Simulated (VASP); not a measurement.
NaZn2Rh:

```
CELL_PARAMETERS angstrom
3.41712 0.00000 0.00000
-1.70856 2.95932 0.00000
0.00000 -1.97287 5.71064
ATOMIC_POSITIONS crystal
Na 0.00000 0.00000 0.00000
Zn 0.23400 0.46800 0.70200
Zn 0.76600 0.53200 0.29800
Rh 0.50000 0.00000 0.50000
```

Base run:

- Program: VASP 6.6.1
- Functional: revPBE
- Potentials or basis: VASP PAW PBE potentials, release 64 (Na_pv, Zn, Rh_pv)
- Cutoff: 500 eV
- k mesh: 6 × 6 × 6
- Occupations: fermi-dirac, width 0.0884 eV
- Spin: no spin polarisation

Its results: band gap on the k mesh zero (bands 23 and 24 overlap by 0.31 eV); pressure 40.8 GPa; largest force 1.868 eV/Å.

The run is repeated on the same cell with these changes: functional from revPBE to PBE. What comes out?

Band gap on the k mesh zero (bands 23 and 24 overlap by 0.31 eV); pressure 38.0 GPa; largest force 1.788 eV/Å.

PBE binds more tightly than revPBE, so the same cell stands under less pressure.

Caveats: the stress differs along the axes, from 35 to 44 GPa (at least some runs); the PAW data sets were made with another functional, which shifts forces and pressure a little (at least some runs); the stress differs along the axes, from 32 to 41 GPa (at least some runs); forces of over 1 eV/Å act on the atoms, so gaps and moduli don't describe the material at rest (at least some runs).

Wall-clock times with 4 atoms in the input: PBE single point, 48 s on one MPI rank of Intel Xeon 8481C; revPBE single point, 73 s on one MPI rank of Intel Xeon (Emerald Rapids). Launch command: `mpirun -np 1 vasp_std > vasp.out`. The times give a sense of scale, and aren't a controlled comparison. The hosts were shared, so the times are rough.
